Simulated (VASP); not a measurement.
Wanted: the native input for a VASP 6.6.1 run.

- Task: single point
- Functional: PBE
- Potentials or basis: VASP PAW PBE potentials, release 64 (Sr_sv, O)
- Cutoff: 600 eV
- k mesh: 8 × 8 × 8
- Occupations: gaussian, width 0.05 eV
- Spin: no spin polarisation
- Dipole correction: no
- Further INCAR settings: ALGO = Normal; EDIFF = 1e-06; NBANDS = 15

The structure of SrO lies in POSCAR:

```
SrO
1.0
    0.0000000000      2.5698000000      2.5698000000
    2.5698000000      0.0000000000      2.5698000000
    2.5698000000      2.5698000000      0.0000000000
Sr O
1 1
Direct
    0.0000000000      0.0000000000     -0.1167406024
    0.5000000000      0.5000000000      0.5000000000
```

This cell differs from its parent crystal: atom 1 (Sr) moved by (-0.300, -0.300) A along x and y.

One way to write it, as run:

INCAR

```
SYSTEM = SrO
PREC = Accurate
ENCUT = 600
EDIFF = 1E-6
ISMEAR = 0
SIGMA = 0.05
LREAL = .False.
LASPH = .True.
NELM = 120
ALGO = Normal
ISIF = 2
LWAVE = .False.
LCHARG = .True.
GGA = PE
LELF = .True.
LVHAR = .True.
NBANDS = 15
GGA_COMPAT = .False.
```

KPOINTS

```
regular mesh
0
Gamma
  8 8 8
  0 0 0
```

Potentials or basis: VASP PAW PBE potentials, release 64 (Sr_sv, O).

Launch:

```sh
$ cat potpaw_PBE.64/Sr_sv/POTCAR potpaw_PBE.64/O/POTCAR > POTCAR
$ mpirun -np 1 vasp_std > vasp.out
```

It gave:

```json
{
 "Pressure": "8.7 GPa",
 "Largest force": "1.425 eV/Å",
 "Band gap on the k mesh": "3.99 eV (least direct gap 4.06 eV)"
}
```

Caveat: the cell differs from its parent crystal (atom 1 (Sr) moved by (-0.300, -0.300) A along x and y); the stress differs along the axes, from 2 to 12 GPa; forces of over 1 eV/Å act on the atoms, so gaps and moduli don't describe the material at rest.

It took 34 s on 1 thread of Intel(R) Xeon(R) Platinum 8488C (Sapphire Rapids) (shared host), peak memory 0.21 GiB.
